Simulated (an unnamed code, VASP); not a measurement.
SnS2: VASP beside the unnamed code

File INCAR:

```
SYSTEM = SnS2
PREC = Accurate
ENCUT = 400
EDIFF = 1E-6
ISMEAR = 0
SIGMA = 0.02
LREAL = .FALSE.
LASPH = .TRUE.
NELM = 120
ALGO = Normal
ISIF = 2
LWAVE = .FALSE.
LCHARG = .TRUE.
LDIPOL = .TRUE.
IDIPOL = 3
DIPOL = 0.5 0.5 0.500
GGA = PE
IVDW = 12
LELF = .TRUE.
LVHAR = .TRUE.
LVACPOTAV = .TRUE.
NBANDS = 20
GGA_COMPAT = .FALSE.
NELMDL = -8
```

File KPOINTS:

```
Automatic mesh
0
G
  9 9 1
  0 0 0
```

POSCAR

```
SnS2
1.0
    3.4450000000      0.0000000000      0.0000000000
   -1.7225000000      2.9834575160      0.0000000000
    0.0000000000      0.0000000000     31.9155374534
S Sn
2 1
Direct
    0.0000000000      0.0000000000      0.4510883440
    0.6666666667      0.3333333333      0.5489403700
    0.3333333333      0.6666666667      0.5000147224
```

Input for the unnamed code:

```yaml
crystal:
  lattice:
    - [3.445, 0.0, 0.0]
    - [-1.7225, 2.983457516, 0.0]
    - [0.0, 0.0, 31.9155374534]
  atoms:
    - { symbol: S, position: [0.0, 0.0, 0.451088344] }
    - { symbol: Sn, position: [0.3333333333, 0.6666666667, 0.5000147224] }
    - { symbol: S, position: [0.6666666667, 0.3333333333, 0.54894037] }
  periodic: [true, true, false]
basis:
  ecutwfc: 420
kpoints:
  mp_grid: { grid: [9, 9, 1] }
hamiltonian:
  xc: pbe
  dispersion: d3bj
scf:
  occupations: { method: gaussian, width: 0.02 }
output:
  forces: true
  stress: true
  eigenvalues: true
```

Alike in both runs: task single point; functional PBE; dispersion D3(BJ); k mesh 9 × 9 × 1; occupations gaussian, width 0.02 eV; no spin polarisation.

```csv
,VASP,unnamed code
version,VASP 6.6.1,unnamed code
potentials or method,"VASP PAW PBE potentials, release 64 (S, Sn_d), cutoff 400 eV","scalar-relativistic, plane waves, PAW"
valence electrons in the cell,26,26
```

```csv
,VASP,unnamed code,unnamed code less VASP
gap on the k mesh at the Fermi level (eV),1.37,1.37,-0.001
least direct gap on the mesh (eV),1.86,1.86,-0.002
rms of the force components (eV/Å),0.022,0.017,-0.0047
```

The unnamed code's warnings: structure snapped to symmetry.

Time and hardware:

|  | VASP | unnamed code |
| --- | --- | --- |
| wall time | not given | 4.7 s |
| run on | 1 core | 1 thread |
| processor | AMD EPYC 9R45 (Zen 5) | Intel Xeon Platinum 8488C (Sapphire Rapids) |
| launch command | `mpirun -np 1 vasp_std > vasp.out` | `dft run input.yaml --threads 1 --pin off --max-ram 3072MiB --backend cpu --events-out ev --progress --plain --runs-dir out` |

Each run was timed once on a host shared with other jobs, which can slow it. A run may also have computed things that aren't shown. The unnamed code was a development build.
